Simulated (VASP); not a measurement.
# TaTeWSe3 (an interface model) in VASP: single point with PBEsol+D4

Aim: the single point of TaTeWSe3 (an interface model) with PBEsol+D4.

Everything below comes from runs of VASP 6.6.1. Logs are shortened: lines on timing, memory, paths and dates and some standing lists are left out, and cuts for length are marked.

## (1) The cell of the first run

The cell holds layers of an interface, 6 atoms: a = 3.382 Å, b = 3.382 Å, c = 25.020 Å, α = 90.00°, β = 90.00°, γ = 120.00°.

## (2) Single point, PBEsol+D4

Input file INCAR:

```
PREC = Accurate
ENCUT = 400
EDIFF = 1E-6
ISMEAR = 0
SIGMA = 0.04
LREAL = F
LASPH = T
NELM = 120
ALGO = Normal
ISIF = 2
LWAVE = F
LCHARG = F
LDIPOL = T
IDIPOL = 3
DIPOL = 0.5 0.5 0.498
GGA = PS
IVDW = 13
NBANDS = 34
GGA_COMPAT = F
NELMDL = -8
```

Input file KPOINTS:

```
Automatic mesh
0
Gamma
  12 12 1
```

Input file POSCAR:

```
TaTeWSe3
1.0
    3.3818115583      0.0000000000      0.0000000000
   -1.6909057792      2.9287347203      0.0000000000
    0.0000000000      0.0000000000     25.0200000000
Se Ta W Te
3 1 1 1
Direct
    0.6666666667      0.3333333333      0.3066460473
    0.6666666667      0.3333333333      0.4407735579
    0.0000000000      0.0000000000      0.5546419056
    0.3333333333      0.6666666667      0.3739813073
    0.6666666667      0.3333333333      0.6191471663
    0.0000000000      0.0000000000      0.6936189686
```

Potentials or basis: VASP PAW PBE potentials, release 64 (Se, Ta_pv, W_sv, Te).

Launch:

```console
$ cat potpaw_PBE.64/Se/POTCAR potpaw_PBE.64/Ta_pv/POTCAR potpaw_PBE.64/W_sv/POTCAR potpaw_PBE.64/Te/POTCAR > POTCAR
$ mpirun -np 1 vasp_std > vasp.out
```

OUTCAR:

```text
PREC = Accurate
   ENCUT = 400
   EDIFF = 1E-6
   ISMEAR = 0
   LREAL = F
   LASPH = T
   NELM = 120
   ISIF = 2
   GGA = PS
   IVDW = 13
   NELMDL = -8

 ion  position               nearest neighbor table
   1  0.667  0.333  0.307-   4 2.58   4 2.58   4 2.58
   2  0.667  0.333  0.441-   4 2.57   4 2.57   4 2.57
   3  0.000  0.000  0.555-   5 2.53   5 2.53   5 2.53
   4  0.333  0.667  0.374-   2 2.57   2 2.57   2 2.57   1 2.58   1 2.58   1 2.58
   5  0.667  0.333  0.619-   3 2.53   3 2.53   3 2.53   6 2.70   6 2.70   6 2.70
   6  0.000  0.000  0.694-   5 2.70   5 2.70   5 2.70

  LATTYP: Found a hexagonal cell.
 ALAT       =     3.3818115583
 C/A-ratio  =     7.3984015870

  Lattice vectors:

 A1 = (   3.3818115583,   0.0000000000,   0.0000000000)
 A2 = (  -1.6909057792,   2.9287347203,   0.0000000000)
 A3 = (   0.0000000000,   0.0000000000,  25.0200000000)

Analysis of symmetry for initial positions (statically):
=====================================================================
 Subroutine PRICEL returns:
 Original cell was already a primitive cell.

 Routine SETGRP: Setting up the symmetry group for a
 hexagonal supercell.

 Subroutine GETGRP returns: Found  6 space group operations
 (whereof  6 operations were pure point group operations)
 out of a pool of 24 trial point group operations.

The static configuration has the point symmetry C_3v.

Analysis of symmetry for dynamics (positions and initial velocities):
=====================================================================
 Subroutine PRICEL returns:
 Original cell was already a primitive cell.

 Routine SETGRP: Setting up the symmetry group for a
 hexagonal supercell.

 Subroutine GETGRP returns: Found  6 space group operations
 (whereof  6 operations were pure point group operations)
 out of a pool of 24 trial point group operations.

The dynamic configuration has the point symmetry C_3v.

 Subroutine INISYM returns: Found  6 space group operations
 (whereof  6 operations are pure point group operations),
 and found     1 'primitive' translations

----------------------------------------------------------------------------------------

                                     Primitive cell

  volume of cell :     247.8088

  direct lattice vectors                    reciprocal lattice vectors
     3.381811558  0.000000000  0.000000000     0.295699504  0.170722188  0.000000000
[... 98 lines left out ...]
   PSTRESS=    0.0 pullay stress
   NELECT =      49.0000    total number of electrons
   NUPDOWN=      -1.0000    fix difference up-down
   EMIN   =  10.00;   EMAX   =-10.00  energy-range for DOS
   EFERMI =   0.00;   METHOD = LEGACY
   ISMEAR =     0;   SIGMA  =   0.04  broadening in eV -4-tet -1-fermi 0-gaus
   EFERMI_NEDOS =   21; number of points for ismear=-14 and -15
   IALGO  =     38    algorithm
   IMIX   =      4    mixing-type and parameters
     AMIX     =   0.40;   BMIX     =  1.00
     AMIX_MAG =   1.60;   BMIX_MAG =  1.00
  volume/ion in A,a.u.               =      41.30       278.72
  Fermi-wavevector in a.u.,A,eV,Ry     =   0.953750  1.802326 12.376394  0.909639
  Thomas-Fermi vector in A             =   2.082434
   LORBIT       =      0    0 simple, 1 ext, 2 COOP (PROOUT), +10 PAW based schemes
   GGA     = PS    functional components
   LHFCALC =     F    Hartree Fock is set to
   AEXX    =    0.0000 exact exchange contribution
   IVDW    =    13    specifies the selected vdW correction
   LEPSILON=     F    determine dielectric tensor
   LRPA    =     F    only Hartree local field effects (RPA)
 non-spin polarized calculation
 Gauss-broadening in eV      SIGMA  =   0.04
  energy-cutoff  :      400.00
  volume of cell :      247.81
 maximum number of plane-waves:      4571
 NGX is ok and might be reduce to    24
   NGX = 11   NGY = 11   NGZ = 81

 dipolmoment           0.000000      0.000000      0.748246 electrons x Angstroem

 number of electron      49.0000011 magnetization

 dipolmoment           0.000000      0.000000     -0.060946 electrons x Angstroem

 Free energy of the ion-electron system (eV)
  ---------------------------------------------------
  ext. energy  EPLUGINS =         0.00000000
  ---------------------------------------------------
  free energy    TOTEN  =       -44.77711588 eV

  energy without entropy =      -44.77534395  energy(sigma->0) =      -44.77622992

 E-fermi :   0.6968     XC(G=0):  -6.0902

 val. band max:        0.6746840666   @ k =   0.2500   0.1667   0.0000
 cond. band min:       0.7875339022   @ k =   0.1667   0.0833   0.0000
 fundamental gap:      0.1128498355
 Fermi energy:         0.6968319917

 k-point     1 :       0.0000    0.0000    0.0000
  band No.  band energies     occupation
      1     -73.4050      2.00000
      2     -37.6661      2.00000
      3     -37.5480      2.00000
      4     -37.5480      2.00000
      5     -33.6902      2.00000
      6     -33.5894      2.00000
[... 692 lines left out ...]
     33       5.4641      0.00000
     34       5.9118      0.00000

------------------------ aborting loop because EDIFF is reached ----------------------------------------

 vacuum level on the upper side and lower side of the slab       (xc-potential included)        -1.045         0.006

  DFT-D4 for vdW energy calculation

  Edisp (eV):   -1.33573

  FORCE on cell =-STRESS in cart. coord.  units (eV):
  Direction    XX          YY          ZZ          XY          YZ          ZX
  --------------------------------------------------------------------------------------
  -------------------------------------------------------------------------------------
  Total       0.04105     0.04105     0.28900    -0.00000     0.00000     0.00000
  in kB       0.26540     0.26540     1.86851    -0.00000     0.00000     0.00000
  external pressure =        0.80 kB  Pullay stress =        0.00 kB

 VOLUME and BASIS-vectors are now :
 -----------------------------------------------------------------------------
  energy-cutoff  :      400.00
  volume of cell :      247.81
      direct lattice vectors                 reciprocal lattice vectors
     3.381811558  0.000000000  0.000000000     0.295699504  0.170722188  0.000000000
    -1.690905779  2.928734720  0.000000000     0.000000000  0.341444376  0.000000000
     0.000000000  0.000000000 25.020000000     0.000000000  0.000000000  0.039968026

 POSITION                                       TOTAL-FORCE (eV/Angst)
 -----------------------------------------------------------------------------------
      1.69091      0.97624      7.67228         0.000000     -0.000000     -0.051481
      1.69091      0.97624     11.02815        -0.000000     -0.000000      0.046990
      0.00000      0.00000     13.87714        -0.000000     -0.000000     -0.048426
     -0.00000      1.95249      9.35701        -0.000000      0.000000      0.001314
      1.69091      0.97624     15.49106        -0.000000     -0.000000      0.012237
      0.00000      0.00000     17.35435        -0.000000      0.000000      0.039366
 -----------------------------------------------------------------------------------
    total drift:                                0.000000     -0.000000      0.000924

  FREE ENERGIE OF THE ION-ELECTRON SYSTEM (eV)
  ---------------------------------------------------
  free  energy   TOTEN  =       -46.1128474672 eV

  energy  without entropy=      -46.1110755350  energy(sigma->0) =      -46.11196150

 vacuum level on the upper side and lower side of the slab         4.654         5.789
```

OSZICAR:

```text
N       E                     dE             d eps       ncg     rms          rms(c)
DAV:   1     0.334031581263E+03    0.33403E+03   -0.21337E+04  1532   0.988E+02
[... 25 lines left out ...]
DAV:  27    -0.447772074483E+02   -0.12322E-03   -0.16545E-04  1584   0.115E-01    0.233E-01
DAV:  28    -0.447771817434E+02    0.25705E-04   -0.56230E-05  1526   0.287E-02    0.201E-01
DAV:  29    -0.447771781524E+02    0.35910E-05   -0.11033E-06  1108   0.598E-03    0.199E-01
DAV:  30    -0.447771630117E+02    0.15141E-04   -0.20430E-06  1260   0.172E-02    0.190E-01
DAV:  31    -0.447771207682E+02    0.42244E-04   -0.36831E-05  1622   0.536E-02    0.127E-01
DAV:  32    -0.447771147236E+02    0.60445E-05   -0.17614E-05  1664   0.237E-02    0.922E-02
DAV:  33    -0.447771159561E+02   -0.12324E-05   -0.37201E-06  1214   0.725E-03    0.964E-02
DAV:  34    -0.447771158829E+02    0.73120E-07   -0.53785E-07  1104   0.842E-03
   1 F= -.46112847E+02 E0= -.46111962E+02  d E =-.177193E-02
```

stdout:

```text
POSCAR found type information on POSCAR SeTaW Te
 POSCAR found :  4 types and       6 ions
 scaLAPACK will be used
 -----------------------------------------------------------------------------
|                                                                             |
|                                                                             |
|     You enforced a specific xc type in the INCAR file but a different       |
|     I HOPE YOU KNOW WHAT YOU ARE DOING!                                     |
|                                                                             |
 -----------------------------------------------------------------------------

 LDA part: xc-table for (Slater+PW92), standard interpolation
 POSCAR, INCAR and KPOINTS ok, starting setup
 FFT: planning ... GRIDC
 FFT: planning ... GRID_SOFT
 FFT: planning ... GRID
 WAVECAR not read
 entering main loop
```

It took 3.5 min on 1 thread of Intel Xeon 8481C, shared host; peak memory 0.38 GiB.

What came out:

```
Free energy                : -46.1128 eV
Largest force              : 0.051 eV/Å
Band gap on the k mesh     : zero (an odd number of electrons rules out a gap without spin polarisation)
Dispersion energy per atom : -0.223 eV
```

Forces in eV/Å, atoms in the order of the input:
```
Se   0.000  0.000 -0.051
Se   0.000  0.000  0.047
Se   0.000  0.000 -0.048
Ta   0.000  0.000  0.001
W    0.000  0.000  0.012
Te   0.000  0.000  0.039
```

Levels at points of the mesh, in eV from the Fermi level:
| k point | band 20 | band 21 | band 22 | band 23 | band 24 | band 25 | band 26 | band 27 | band 28 | band 29 |
| --- | --- | --- | --- | --- | --- | --- | --- | --- | --- | --- |
| (0.00, 0.00, 0.00) | -1.10 | -1.10 | -0.69 | -0.69 | -0.23 | 0.99 | 2.66 | 2.66 | 3.43 | 3.43 |
| (0.50, 0.00, 0.00) | -2.30 | -1.61 | -1.20 | -0.87 | -0.67 | -0.38 | 1.96 | 2.07 | 3.02 | 3.47 |

Caveat: the PAW data sets were made with another functional, which shifts forces and pressure a little; spin-orbit coupling is left out, which moves the levels of the heavy elements; an odd number of electrons without spin polarisation forces a metal; a magnetic or distorted state may lie lower.

The gap in the log of VASP goes by the Fermi energy; the results here count the filled bands.